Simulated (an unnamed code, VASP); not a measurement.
## AgRuSe2: VASP beside the unnamed code

POSCAR

```
AgRuSe2
1.0
    0.0000000000      5.9159000000      0.0000000000
    5.9159000000      0.0000000000      0.0000000000
    2.9579500000      2.9579500000     -5.3723020000
Ag Ru Se
2 2 4
Direct
    0.0000000000      0.0000000000      0.0000000000
    0.7500000000      0.2500000000      0.5000000000
    0.5000000000      0.5000000000      0.0000000000
    0.2500000000      0.7500000000      0.5000000000
    0.3750000000      0.4133000000      0.7500000000
    0.5867000000      0.1250000000      0.2500000000
    0.8750000000      0.8367000000      0.7500000000
    0.1633000000      0.6250000000      0.2500000000
```

INCAR.step1

```
PREC = Accurate ; ENCUT = 400
EDIFF = 1E-5 ; ISMEAR = 1
SIGMA = 0.0682 ; LREAL = False
LASPH = True ; NELM = 120
ALGO = Normal ; ISIF = 2
LWAVE = True ; LCHARG = False
NBANDS = 47 ; GGA = PE
GGA_COMPAT = False
```

Contents of INCAR.step2:

```
PREC = Accurate ; ENCUT = 400
EDIFF = 1E-6 ; ISMEAR = 1
SIGMA = 0.0682 ; LREAL = False
LASPH = True ; NELM = 120
ALGO = Normal ; ISIF = 2
LWAVE = False ; LCHARG = False
GGA = PE ; LHFCALC = True
HFSCREEN = 0.2079 ; PRECFOCK = Normal
NBANDS = 47 ; ISTART = 1
GGA_COMPAT = False
```

Contents of KPOINTS:

```
regular mesh
0
Gamma
  2 2 2
```

Input for the unnamed code:

```yaml
crystal:
  lattice:
    - [0.0, 5.9159, 0.0]
    - [5.9159, 0.0, 0.0]
    - [2.95795, 2.95795, -5.372302]
  atoms:
    - { symbol: Ag, position: [0.0, 0.0, 0.0] }
    - { symbol: Ag, position: [0.75, 0.25, 0.5] }
    - { symbol: Ru, position: [0.5, 0.5, 0.0] }
    - { symbol: Ru, position: [0.25, 0.75, 0.5] }
    - { symbol: Se, position: [0.375, 0.4133, 0.75] }
    - { symbol: Se, position: [0.5867, 0.125, 0.25] }
    - { symbol: Se, position: [0.875, 0.8367, 0.75] }
    - { symbol: Se, position: [0.1633, 0.625, 0.25] }
  symmetry: { tolerance: 0.0003 }
kpoints:
  mp_grid: { grid: [2, 2, 2], shift: [0, 0, 0] }
magnetization:
  spin_polarized: false
scf:
  occupations: { method: methfessel_paxton, width: 0.0682 }
hamiltonian:
  pseudopotentials: { kind: paw }
  xc: hse06
basis:
  ecutwfc: 420
  fft_grid_basis: typed
output:
  forces: true
  stress: true
  eigenvalues: true
  bader: true
  populations: true
  elf: true
  write_potential: true
  volumetric_format: npy
  dos:
    e_range: [-12, 8]
    de: 0.05
    projected: { site_lists: { Ag: [Ag], Ru: [Ru], Se: [Se] } }
    method: { smearing: { sigma: 0.1, scheme: gaussian } }
```

Alike in both runs: task single point; functional HSE06; k mesh 2 × 2 × 2; occupations methfessel-paxton of order 1, width 0.0682 eV; no spin polarisation.

```csv
,VASP,unnamed code
version,VASP 6.6.1,unnamed code
potentials or method,"VASP PAW PBE potentials, release 64 (Ag, Ru_pv, Se)",PAW plane waves
plane-wave cutoff (eV),400,420
valence electrons in the cell,74,134
```

|  | VASP | unnamed code | unnamed code less VASP |
| --- | --- | --- | --- |
| pressure (GPa) | -0.5 | -0.1 | +0.38 |
| traceless stress, the component that is largest in VASP (GPa) | 0.57 | 0.55 | -0.015 |
| rms of the force components (eV/Å) | 0.071 | 0.071 | +0.0004 |

Atom by atom the forces differ by 0.000 eV/Å (rms over components). VASP's potentials hold 74 valence electrons a cell and the unnamed code's 134, so a difference there can come from the potentials and not from the codes. The unnamed code's warnings: filled band counts differ across k points, stress exchange threshold loose, stress scf threshold loose.

The k mesh is coarse, so the values compare programs but aren't converged.
